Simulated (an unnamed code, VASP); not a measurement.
SiC in VASP and in the unnamed code

Contents of INCAR:

```
SYSTEM = SiC
  PREC = Accurate
  ENCUT = 520
  EDIFF = 1E-6
  ISMEAR = -1
  SIGMA = 0.02
  LREAL = .False.
  LASPH = .True.
  NELM = 80
  ALGO = Normal
  ISIF = 2
  LWAVE = .False.
  LCHARG = .False.
  GGA = PE
  IBRION = 2
  NSW = 80
  EDIFFG = -0.02
```

KPOINTS

```
regular mesh
0
Gamma
  16 16 9
  0 0 0
```

File POSCAR:

```
SiC
1.0
    3.1164783261      0.0000000000      0.0000000000
   -1.5582391631      2.6989494008      0.0000000000
    0.0000000000      0.0000000000      5.1144286705
Si C
2 2
Direct
    0.3333333333      0.6666666667      0.0044955126
    0.6666666667      0.3333333333      0.5044955126
    0.3333333333      0.6666666667      0.3805044874
    0.6666666667      0.3333333333      0.8805044874
```

Input for the unnamed code:

```yaml
crystal:
  lattice:
    - [3.1164783261, 0.0, 0.0]
    - [-1.5582391631, 2.6989494008, 0.0]
    - [0.0, 0.0, 5.1144286705]
  atoms:
    - { symbol: Si, position: [0.3333333333, 0.6666666667, 0.0044955126] }
    - { symbol: Si, position: [0.6666666667, 0.3333333333, 0.5044955126] }
    - { symbol: C, position: [0.3333333333, 0.6666666667, 0.3805044874] }
    - { symbol: C, position: [0.6666666667, 0.3333333333, 0.8805044874] }
kpoints:
  mp_grid: { grid: [16, 16, 9] }
scf:
  occupations: { method: fermi_dirac, width: 0.02 }
hamiltonian:
  xc: pbe
  pseudopotentials: { kind: paw }
output:
  forces: true
  stress: true
  populations: true
  efg: { contact_densities: true }
  write_density: true
  write_potential: true
  elf: true
  volumetric_format: npy
relax:
  f_tol: 0.02
  max_steps: 60
```

Change from the starting cell: volume scaled by 1.04, ions relaxed.

Alike in both runs: task relaxation of the atoms; functional PBE; k mesh 16 × 16 × 9; occupations fermi-dirac, width 0.02 eV; no spin polarisation.

```csv
,VASP,unnamed code
version,VASP 6.6.1,unnamed code
potentials or method,"VASP PAW PBE potentials, release 64 (Si, C)","plane-wave PAW, scalar-relativistic"
plane-wave cutoff (eV),520,420
valence electrons in the cell,16,16
```

|  | VASP | unnamed code | unnamed code less VASP |
| --- | --- | --- | --- |
| gap on the k mesh at the Fermi level, each at its own relaxed structure (eV) | 2.41 | 2.41 | +0.003 |

The unnamed code's warnings: stress scf threshold loose.

Noted on VASP's run: the relaxation stopped at its first step, so nothing moved.

Cost of the runs:

|  | VASP | unnamed code |
| --- | --- | --- |
| wall time | not given | 19 s |
| run on | 1 core | 1 thread |
| processor | Intel Xeon 6975P-C (Granite Rapids) | Arm Neoverse V1 |
| launch command | `mpirun -np 1 vasp_std > vasp.out` | `dft run input.yaml --threads 1 --pin off --max-ram 3072MiB --backend cpu --events-out ev --progress --plain --runs-dir out` |

Each time is that of a single run on a host shared with other jobs, which can slow it. The unnamed code's time covers its whole relaxation, of 2 steps. The unnamed code was a development build. These times show the scale of the cost.
